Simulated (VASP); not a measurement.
Input of a VASP 6.6.1 run:

INCAR

```
SYSTEM = SnIr3
PREC = Accurate
ENCUT = 500
EDIFF = 1E-6
ISMEAR = 0
SIGMA = 0.1
LREAL = .False.
LASPH = .True.
NELM = 120
ALGO = Normal
ISIF = 2
LWAVE = .False.
LCHARG = .False.
GGA = PE
NBANDS = 28
GGA_COMPAT = .False.
```

File KPOINTS:

```
Automatic mesh
0
Gamma
  12 12 12
  0 0 0
```

Contents of POSCAR:

```
SnIr3
1.0
   -2.6482749736      2.6482749736      2.6482749736
    2.6482749736     -2.6482749736      2.6482749736
    2.6482749736      2.6482749736     -2.6482749736
Sn Ir
1 3
Direct
    0.0000000000      0.0000000000      0.0000000000
    0.0000000000      0.5000000000      0.5000000000
    0.5000000000      0.0000000000      0.5000000000
    0.5000000000      0.5000000000      0.0000000000
```

Potentials or basis: VASP PAW PBE potentials, release 64 (Sn_d, Ir).

Launch:

```bash
$ cat potpaw_PBE.64/Sn_d/POTCAR potpaw_PBE.64/Ir/POTCAR > POTCAR
$ mpirun -np 1 vasp_std > vasp.out
```

Task: Estimate the band gap on the k mesh.

Result: Zero (an odd number of electrons rules out a gap without spin polarisation).

Task: Predict the pressure.

Result: 0.0 GPa.

Caveat: spin-orbit coupling is left out, which moves the levels of the heavy elements.

Cost: the PBE single point behind this (4 atoms in its input) needed 2.5 min (wall time) on one MPI rank of Intel Xeon 8481C. The host was shared with other jobs, which can slow a run.
